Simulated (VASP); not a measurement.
# SnO2 (Pbcn) in VASP: single point with PBE

Aim: the single point of SnO2 with PBE.

All numbers are computed with VASP 6.6.1; they aren't measurements. Logs are shortened: lines on timing, memory, paths and dates and some standing lists are left out, and cuts for length are marked.

**1. The cell of the first run**

It takes space group Pbcn (No. 60, orthorhombic). Conventional cell: a = 4.790 Å, b = 5.824 Å, c = 5.306 Å, α = 90.00°, β = 90.00°, γ = 90.00°. Sn (site symmetry 2) has 6 O at 2.06 to 2.14 Å within 2.7 Å. Within 2.7 Å of O (site symmetry 1) lie 3 Sn at 2.06 to 2.14 Å and 1 O at 2.67 Å.

**2. Single point, PBE**

POSCAR

```
SnO2
1.0
    4.7896504875      0.0000000000      0.0000000000
    0.0000000000      5.8240975794      0.0000000000
    0.0000000000      0.0000000000      5.3056811755
Sn O
4 8
Direct
    0.5000000000      0.6651700476      0.7500000000
    0.0000000000      0.8348299524      0.2500000000
    0.5000000000      0.3348299524      0.2500000000
    0.0000000000      0.1651700476      0.7500000000
    0.7301618008      0.6070597004      0.0781618361
    0.2301618008      0.8929402996      0.9218381639
    0.7698381992      0.8929402996      0.5781618361
    0.2698381992      0.6070597004      0.4218381639
    0.7301618008      0.3929402996      0.5781618361
    0.2301618008      0.1070597004      0.4218381639
    0.7698381992      0.1070597004      0.0781618361
    0.2698381992      0.3929402996      0.9218381639
```

INCAR.step1

```
SYSTEM = SnO2
ALGO = Normal
EDIFF = 1E-6
ENCUT = 520
GGA = PE
GGA_COMPAT = .FALSE.
ISIF = 2
ISMEAR = 0
KPAR = 4
LASPH = .TRUE.
LCHARG = .TRUE.
LORBIT = 11
LREAL = .FALSE.
LWAVE = .FALSE.
NBANDS = 64
NEDOS = 2001
NELM = 120
PREC = Accurate
SIGMA = 0.02
```

KPOINTS.step1

```
k-points
0
G
  6 6 6
  0 0 0
```

INCAR.step2

```
SYSTEM = SnO2
ALGO = Normal
EDIFF = 1E-6
ENCUT = 520
GGA = PE
GGA_COMPAT = .FALSE.
ICHARG = 11
ISIF = 2
ISMEAR = -5
KPAR = 4
LASPH = .TRUE.
LCHARG = .FALSE.
LORBIT = 10
LREAL = .FALSE.
LWAVE = .FALSE.
NBANDS = 64
NEDOS = 2001
NELM = 120
PREC = Accurate
SIGMA = 0.02
```

KPOINTS.step2

```
k-points
0
G
  9 9 9
  0 0 0
```

Potentials or basis: VASP PAW PBE potentials, release 64 (Sn_d, O).

Started as:

```bash
$ cat potpaw_PBE.64/Sn_d/POTCAR potpaw_PBE.64/O/POTCAR > POTCAR
$ cp INCAR.step1 INCAR
$ cp KPOINTS.step1 KPOINTS
$ mpirun -np 4 vasp_std > vasp.out
$ cp INCAR.step2 INCAR
$ cp KPOINTS.step2 KPOINTS
$ mpirun -np 4 vasp_std > vasp.out
```

OUTCAR:

```text
SYSTEM = SnO2
   EDIFF = 1E-6
   ENCUT = 520
   GGA = PE
   ICHARG = 11
   ISIF = 2
   ISMEAR = -5
   LASPH = .TRUE.
   LORBIT = 10
   LREAL = .FALSE.
   NELM = 120
   PREC = Accurate

 ion  position               nearest neighbor table
   1  0.500  0.665  0.750-   6 2.06   7 2.06   5 2.09   8 2.09   9 2.14  12 2.14   3 3.28   3 3.28
                             2 3.71   2 3.71   2 3.71   2 3.71
   2  0.000  0.835  0.250-   5 2.06   8 2.06   7 2.09   6 2.09  10 2.14  11 2.14   4 3.28   4 3.28
                             1 3.71   1 3.71   1 3.71   1 3.71
   3  0.500  0.335  0.250-  10 2.06  11 2.06   9 2.09  12 2.09   5 2.14   8 2.14   1 3.28   1 3.28
                             4 3.71   4 3.71   4 3.71   4 3.71
   4  0.000  0.165  0.750-   9 2.06  12 2.06  11 2.09  10 2.09   6 2.14   7 2.14   2 3.28   2 3.28
                             3 3.71   3 3.71   3 3.71   3 3.71
   5  0.730  0.607  0.078-   2 2.06   1 2.09   3 2.14
   6  0.230  0.893  0.922-   1 2.06   2 2.09   4 2.14
   7  0.770  0.893  0.578-   1 2.06   2 2.09   4 2.14
   8  0.270  0.607  0.422-   2 2.06   1 2.09   3 2.14
   9  0.730  0.393  0.578-   4 2.06   3 2.09   1 2.14
  10  0.230  0.107  0.422-   3 2.06   4 2.09   2 2.14
  11  0.770  0.107  0.078-   3 2.06   4 2.09   2 2.14
  12  0.270  0.393  0.922-   4 2.06   3 2.09   1 2.14

  LATTYP: Found a simple orthorhombic cell.
 ALAT       =     4.7896504875
 B/A-ratio  =     1.1077386939
 C/A-ratio  =     1.2159754860

  Lattice vectors:

 A1 = (  -4.7896504875,   0.0000000000,   0.0000000000)
 A2 = (   0.0000000000,   0.0000000000,   5.3056811755)
 A3 = (   0.0000000000,   5.8240975794,   0.0000000000)

Analysis of symmetry for initial positions (statically):
=====================================================================
 Subroutine PRICEL returns:
 Original cell was already a primitive cell.

 Routine SETGRP: Setting up the symmetry group for a
 simple orthorhombic supercell.

 Subroutine GETGRP returns: Found  8 space group operations
 (whereof  2 operations were pure point group operations)
 out of a pool of  8 trial point group operations.

The static configuration has the point symmetry S_2 .
 The point group associated with its full space group is D_2h.

Analysis of symmetry for dynamics (positions and initial velocities):
=====================================================================
 Subroutine PRICEL returns:
 Original cell was already a primitive cell.

 Routine SETGRP: Setting up the symmetry group for a
 simple orthorhombic supercell.

 Subroutine GETGRP returns: Found  8 space group operations
 (whereof  2 operations were pure point group operations)
 out of a pool of  8 trial point group operations.

The dynamic configuration has the point symmetry S_2 .
 The point group associated with its full space group is D_2h.

 Subroutine INISYM returns: Found  8 space group operations
 (whereof  2 operations are pure point group operations),
 and found     1 'primitive' translations

----------------------------------------------------------------------------------------

                                     Primitive cell

  volume of cell :     148.0041

  direct lattice vectors                    reciprocal lattice vectors
     4.789650488  0.000000000  0.000000000     0.208783502  0.000000000  0.000000000
     0.000000000  5.824097579  0.000000000     0.000000000  0.171700420  0.000000000
     0.000000000  0.000000000  5.305681176     0.000000000  0.000000000  0.188477213

  length of vectors
     4.789650488  5.824097579  5.305681176     0.208783502  0.171700420  0.188477213

  position of ions in fractional coordinates (direct lattice)
     0.500000000  0.665170048  0.750000000
     0.000000000  0.834829952  0.250000000
     0.500000000  0.334829952  0.250000000
     0.000000000  0.165170048  0.750000000
     0.730161801  0.607059700  0.078161836
     0.230161801  0.892940300  0.921838164
     0.769838199  0.892940300  0.578161836
     0.269838199  0.607059700  0.421838164
     0.730161801  0.392940300  0.578161836
     0.230161801  0.107059700  0.421838164
     0.769838199  0.107059700  0.078161836
     0.269838199  0.392940300  0.921838164

  ion indices of the primitive-cell ions
   primitive index   ion index
                 1           1
                 2           2
                 3           3
                 4           4
                 5           5
                 6           6
                 7           7
                 8           8
                 9           9
                10          10
                11          11
                12          12

----------------------------------------------------------------------------------------

 KPOINTS: k-points

Automatic generation of k-mesh.
 Grid dimensions read from file:
 generate k-points for:    9    9    9

 Generating k-lattice:

  Cartesian coordinates                     Fractional coordinates (reciprocal lattice)
     0.023198167  0.000000000  0.000000000     0.111111111  0.000000000  0.000000000
     0.000000000  0.019077824  0.000000000     0.000000000  0.111111111  0.000000000
     0.000000000  0.000000000  0.020941913     0.000000000  0.000000000  0.111111111

  Length of vectors
     0.023198167  0.019077824  0.020941913

  Shift w.r.t. Gamma in fractional coordinates (k-lattice)
     0.000000000  0.000000000  0.000000000

 TETIRR: Found   2149 inequivalent tetrahedra from     4374

 Subroutine IBZKPT returns following result:
 ===========================================

 Found    125 irreducible k-points:

 Following reciprocal coordinates:
            Coordinates               Weight
  0.000000  0.000000  0.000000      1.000000
  0.111111  0.000000  0.000000      2.000000
  0.222222  0.000000  0.000000      2.000000
  0.333333  0.000000  0.000000      2.000000
  0.444444  0.000000  0.000000      2.000000
  0.000000  0.111111  0.000000      2.000000
[... 16 lines left out ...]
  0.222222  0.444444  0.000000      4.000000
  0.333333  0.444444  0.000000      4.000000
 [... further k-points ...]
   k-points           NKPTS =    125   k-points in BZ     NKDIM =    125   number of bands    NBANDS=     64
   number of dos      NEDOS =   2001   number of ions     NIONS =     12
   total plane-waves  NPLWV =  69120
   dimension x,y,z NGX =    36 NGY =   48 NGZ =   40
   dimension x,y,z NGXF=    72 NGYF=   96 NGZF=   80
   ions per type =               4   8
   NGX,Y,Z   is equivalent  to a cutoff of  12.50, 13.70, 12.53 a.u.
   NGXF,Y,Z  is equivalent  to a cutoff of  24.99, 27.40, 25.07 a.u.
 SYSTEM =  SnO2
   PREC   = accura    normal or accurate (medium, high low for compatibility)
   ISTART =      0    job   : 0-new  1-cont  2-samecut
   ICHARG =     11    charge: 1-file 2-atom 10-const
   ISPIN  =      1    spin polarized calculation?
   LNONCOLLINEAR =      F non collinear calculations
   LSORBIT =      F    spin-orbit coupling
   LASPH  =      T    aspherical Exc in radial PAW
   ENCUT  =  520.0 eV  38.22 Ry    6.18 a.u.   8.91 10.83  9.87*2*pi/ulx,y,z
   NELM   =    120;   NELMIN=  2; NELMDL=  0     # of ELM steps
   EDIFF  = 0.1E-05   stopping-criterion for ELM
   LREAL  =      F    real-space projection
   EDIFFG = 0.1E-04   stopping-criterion for IOM
   NSW    =      0    number of steps for IOM
   IBRION =     -1    ionic relax: 0-MD 1-quasi-New 2-CG
   NFREE  =      0    steps in history (QN), initial steepest desc. (CG)
   ISIF   =      2    stress and relaxation
   ISYM   =      2    0-nonsym 1-usesym 2-fastsym
   POTIM  = 0.5000    time-step for ionic-motion
   TEBEG  =    0.0;   TEEND  =   0.0 temperature during run
   PSTRESS=    0.0 pullay stress
   NELECT =     104.0000    total number of electrons
   NUPDOWN=      -1.0000    fix difference up-down
   EMIN   =  10.00;   EMAX   =-10.00  energy-range for DOS
   EFERMI =   0.00;   METHOD = LEGACY
   ISMEAR =    -5;   SIGMA  =   0.02  broadening in eV -4-tet -1-fermi 0-gaus
   EFERMI_NEDOS =   21; number of points for ismear=-14 and -15
   IALGO  =     38    algorithm
   IMIX   =      4    mixing-type and parameters
     AMIX     =   0.40;   BMIX     =  1.00
     AMIX_MAG =   1.60;   BMIX_MAG =  1.00
  volume/ion in A,a.u.               =      12.33        83.23
  Fermi-wavevector in a.u.,A,eV,Ry     =   1.455441  2.750386 28.821355  2.118310
  Thomas-Fermi vector in A             =   2.572476
   LORBIT       =     10    0 simple, 1 ext, 2 COOP (PROOUT), +10 PAW based schemes
   GGA     = PE    functional components
   LHFCALC =     F    Hartree Fock is set to
   AEXX    =    0.0000 exact exchange contribution
   IVDW    =     0    specifies the selected vdW correction
   LEPSILON=     F    determine dielectric tensor
   LRPA    =     F    only Hartree local field effects (RPA)
 non-spin polarized calculation
 Fermi weights with tetrahedron method with Bloechl corrections
  energy-cutoff  :      520.00
  volume of cell :      148.00
 maximum number of plane-waves:      4002
 NGX is ok and might be reduce to    36

 number of electron     104.0000061 magnetization

 Free energy of the ion-electron system (eV)
  ---------------------------------------------------
  ext. energy  EPLUGINS =         0.00000000
  ---------------------------------------------------
  free energy    TOTEN  =       -74.40786498 eV

  energy without entropy =      -74.40786498  energy(sigma->0) =      -74.40786498

 E-fermi :   5.4615     XC(G=0): -11.1161

 val. band max:        5.4505974082   @ k =   0.3333   0.0000   0.0000
 cond. band min:       6.4331514610   @ k =   0.0000   0.0000   0.0000
 fundamental gap:      0.9825540528
 Fermi energy:         5.4615169510

 k-point     1 :       0.0000    0.0000    0.0000
  band No.  band energies     occupation
      1     -15.1844      2.00000
      2     -15.0550      2.00000
      3     -14.9834      2.00000
      4     -14.7268      2.00000
      5     -14.6261      2.00000
      6     -14.4794      2.00000
[... 56 lines left out ...]
     63      16.0040      0.00000
     64      16.5593      0.00000

 k-point     2 :       0.1111    0.0000    0.0000
  band No.  band energies     occupation
      1     -15.1832      2.00000
      2     -15.0279      2.00000
      3     -14.9777      2.00000
      4     -14.7357      2.00000
      5     -14.6700      2.00000
      6     -14.4780      2.00000
[... 1463 lines left out ...]
     63      15.8781      0.00000
     64      16.0891      0.00000

 k-point    24 :       0.3333    0.4444    0.0000
  band No.  band energies     occupation
      1     -15.1283      2.00000
      2     -15.0951      2.00000
      3     -14.8566      2.00000
      4     -14.8129      2.00000
      5     -14.6416      2.00000
      6     -14.5836      2.00000
[... 56 lines left out ...]
     63      15.7227      0.00000
     64      15.7250      0.00000

 [... further k-points ...]

------------------------ aborting loop because EDIFF is reached ----------------------------------------

  FORCE on cell =-STRESS in cart. coord.  units (eV):
  Direction    XX          YY          ZZ          XY          YZ          ZX
  --------------------------------------------------------------------------------------
  -------------------------------------------------------------------------------------
  Total        0.4960524      0.5299908      0.6304396      0.0000000      0.0000000      0.0000000
  in kB        5.3698788      5.7372705      6.8246508      0.0000000      0.0000000      0.0000000
  external PRESSURE =       5.9772667 kB  Pullay stress =       0.0000000 kB

 VOLUME and BASIS-vectors are now :
 -----------------------------------------------------------------------------
  energy-cutoff  :      520.00
  volume of cell :      148.00
      direct lattice vectors                 reciprocal lattice vectors
     4.789650488  0.000000000  0.000000000     0.208783502  0.000000000  0.000000000
     0.000000000  5.824097579  0.000000000     0.000000000  0.171700420  0.000000000
     0.000000000  0.000000000  5.305681176     0.000000000  0.000000000  0.188477213

 POSITION                                       TOTAL-FORCE (eV/Angst)
 -----------------------------------------------------------------------------------
      2.39483      3.87402      3.97926         0.000000      0.015580     -0.000000
      0.00000      4.86213      1.32642         0.000000     -0.015580     -0.000000
      2.39483      1.95008      1.32642         0.000000     -0.015580      0.000000
      0.00000      0.96197      3.97926         0.000000      0.015580      0.000000
      3.49722      3.53557      0.41470         0.009906     -0.003542      0.004407
      1.10239      5.20057      4.89098         0.009906      0.003542     -0.004407
      3.68726      5.20057      3.06754        -0.009906      0.003542      0.004407
      1.29243      3.53557      2.23814        -0.009906     -0.003542     -0.004407
      3.49722      2.28852      3.06754         0.009906      0.003542      0.004407
      1.10239      0.62353      2.23814         0.009906     -0.003542     -0.004407
      3.68726      0.62353      0.41470        -0.009906     -0.003542      0.004407
      1.29243      2.28852      4.89098        -0.009906      0.003542     -0.004407
 -----------------------------------------------------------------------------------
    total drift:                                0.000000      0.000000      0.000000

  FREE ENERGIE OF THE ION-ELECTRON SYSTEM (eV)
  ---------------------------------------------------
  free  energy   TOTEN  =       -74.4078649789 eV

  energy  without entropy=      -74.4078649789  energy(sigma->0) =      -74.40786498

 total charge

# of ion       s       p       d       tot
------------------------------------------
    1        0.881   1.023  10.323  12.228
    2        0.881   1.023  10.323  12.228
    3        0.881   1.023  10.323  12.228
    4        0.881   1.023  10.323  12.228
    5        1.562   3.478   0.000   5.040
    6        1.562   3.478   0.000   5.040
    7        1.562   3.478   0.000   5.040
    8        1.562   3.478   0.000   5.040
    9        1.562   3.478   0.000   5.040
   10        1.562   3.478   0.000   5.040
   11        1.562   3.478   0.000   5.040
   12        1.562   3.478   0.000   5.040
--------------------------------------------------
tot         16.019  31.918  41.293  89.231
```

Wall time 4.5 min (4 MPI ranks of Intel Xeon Platinum 8259CL at 2.50GHz (Skylake/Cascade Lake), shared host); peak memory 0.84 GiB.

Results:

```
Valence electrons inside the program's atomic spheres : Sn 12.23; O 5.04
```

Caveat: spin-orbit coupling is left out, which moves the levels of the heavy elements.
